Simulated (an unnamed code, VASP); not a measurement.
**Two plane-wave programs on GeB2C3**

File INCAR:

```
ALGO = Normal ; EDIFF = 1E-7
EDIFFG = -0.01 ; ENCUT = 600
GGA = PE ; IBRION = 2
ISIF = 3 ; ISMEAR = 0
LASPH = T ; LCHARG = F
LREAL = F ; LWAVE = F
NELM = 100 ; NSW = 100
PREC = Accurate ; SIGMA = 0.1
```

The input KPOINTS:

```
k-points
0
Gamma
  14 14 6
```

Contents of POSCAR:

```
GeB2C3
1.0
    2.5946449905      0.0000000000      0.0000000000
    0.0000000000      2.5946449905      0.0000000000
    0.0000000000      0.0000000000      7.9077983178
Ge B C
1 2 3
Direct
    0.5000000000      0.5000000000      0.0000000000
    0.5000000000      0.5000000000      0.2727333484
    0.5000000000      0.5000000000      0.7272666516
    0.0000000000      0.0000000000      0.6701023653
    0.0000000000      0.0000000000      0.3298976347
    0.0000000000      0.0000000000      0.5000000000
```

Input for the unnamed code:

```yaml
crystal:
  lattice:
    - [2.5946449905, 0.0, 0.0]
    - [0.0, 2.5946449905, 0.0]
    - [0.0, 0.0, 7.9077983178]
  atoms:
    - { symbol: Ge, position: [0.5, 0.5, 0.0] }
    - { symbol: B, position: [0.5, 0.5, 0.2727333484] }
    - { symbol: B, position: [0.5, 0.5, 0.7272666516] }
    - { symbol: C, position: [0.0, 0.0, 0.6701023653] }
    - { symbol: C, position: [0.0, 0.0, 0.3298976347] }
    - { symbol: C, position: [0.0, 0.0, 0.5] }
basis:
  ecutwfc: 420
kpoints:
  mp_grid: { grid: [14, 14, 6] }
hamiltonian:
  xc: pbe
scf:
  occupations: { method: gaussian, width: 0.1 }
output:
  forces: true
  stress: true
  eigenvalues: true
relax:
  adjacent_minimum: "off"
  f_tol: 0.01
  max_steps: 80
  cell: { stress_tol: 0.05 }
```

Change from the starting cell: species swapped into the Li3Tl2Cd type (P4/mmm, No. 123).

Alike in both runs: task relaxation of cell and atoms; functional PBE; k mesh 14 × 14 × 6; occupations gaussian, width 0.1 eV; no spin polarisation.

|  | VASP | unnamed code |
| --- | --- | --- |
| version | VASP 6.6.1 | unnamed code |
| potentials or method | VASP PAW PBE potentials, release 64 (Ge_d, B, C) | scalar-relativistic, plane waves, PAW |
| plane-wave cutoff (eV) | 600 | 420 |
| valence electrons in the cell | 32 | 32 |

VASP gave:

| Property | Result |
| --- | --- |
| gap on the k mesh at the Fermi level, each at its own relaxed structure (eV) | none |
| relaxed volume (Å³/atom) | 8.85 |
| relaxed length of the cell vector where the two differ most in proportion (Å) | 7.943 |

Task: What did the unnamed code give for the same quantities?

Result: gap on the k mesh at the Fermi level, each at its own relaxed structure (eV): none; relaxed volume (Å³/atom): 8.86; relaxed length of the cell vector where the two differ most in proportion (Å): 7.946.

A gap of «none» marks a metal or a gap that the smearing closes.

Noted on VASP's run: too few bands were computed for a metal, which touches its energy and stress.

Cost of the runs:

|  | unnamed code | VASP |
| --- | --- | --- |
| wall time | 78 s | not given |
| run on | 1 thread | 1 core |
| processor | Arm Neoverse N1 | Intel Xeon Platinum 8559C (Emerald Rapids) |
| launch command | `dft run input.yaml --threads 1 --pin off --max-ram 2560MiB --backend cpu --events-out ev --progress --plain --runs-dir out` | `mpirun -np 1 vasp_std > vasp.out` |

Each run was timed once on a host shared with other jobs, which can slow it. The unnamed code's time covers its whole relaxation, of 5 steps. The unnamed code was a development build.
